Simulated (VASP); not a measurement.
Crystal: Cd.

```xyz
1
Lattice="-1.7843 1.7843 1.7843 1.7843 -1.7843 1.7843 1.7843 1.7843 -1.7843" Properties=species:S:1:pos:R:3 pbc="T T T"
Cd    0.0000    0.0000    0.0000
```

This isn't the form of Cd at room conditions, which is hcp.

| Quantity | Value |
| --- | --- |
| Program | VASP 6.6.1 |
| Task | relaxation of cell and atoms |
| Functional | r2SCAN |
| Potentials or basis | VASP PAW PBE potentials, release 64 (Cd) |
| Cutoff | 600 eV |
| k mesh | 22 × 22 × 22 |
| Occupations | gaussian, width 0.1 eV |
| Spin | no spin polarisation |

At the start: pressure -1.2 GPa; volume 22.72 Å³/atom.

Question: How do energy, volume and symmetry change on relaxing?

Answer: Over 3 steps the energy falls by 2.2 meV/atom and the volume is 22.15 Å³/atom (-2.5 %); space group Im-3m (No. 229, to 0.1 Å) before and after.

Step by step:
| step | energy change (eV) | largest force (eV/Å) | pressure (GPa) | volume (Å³) |
| --- | --- | --- | --- | --- |
| 1 | 0.0000 | 0.0000 | -1.16 | 22.72 |
| 2 | -0.0022 | 0.0000 | -0.09 | 22.19 |
| 3 | -0.0022 | 0.0000 | 0.00 | 22.15 |

Final structure:
```
CELL_PARAMETERS angstrom
-1.76917 1.76917 1.76917
1.76917 -1.76917 1.76917
1.76917 1.76917 -1.76917
ATOMIC_POSITIONS crystal
Cd 0.00000 0.00000 0.00000
```

Caveat: the PAW data sets were made with another functional, which shifts forces and pressure a little.

Time and hardware: the r2SCAN cell relaxation behind this took 7.4 min of wall time on one MPI rank of Intel Xeon 6975P-C (Granite Rapids). Launch command: `mpirun -np 1 vasp_std > vasp.out`. The host was shared with other jobs.
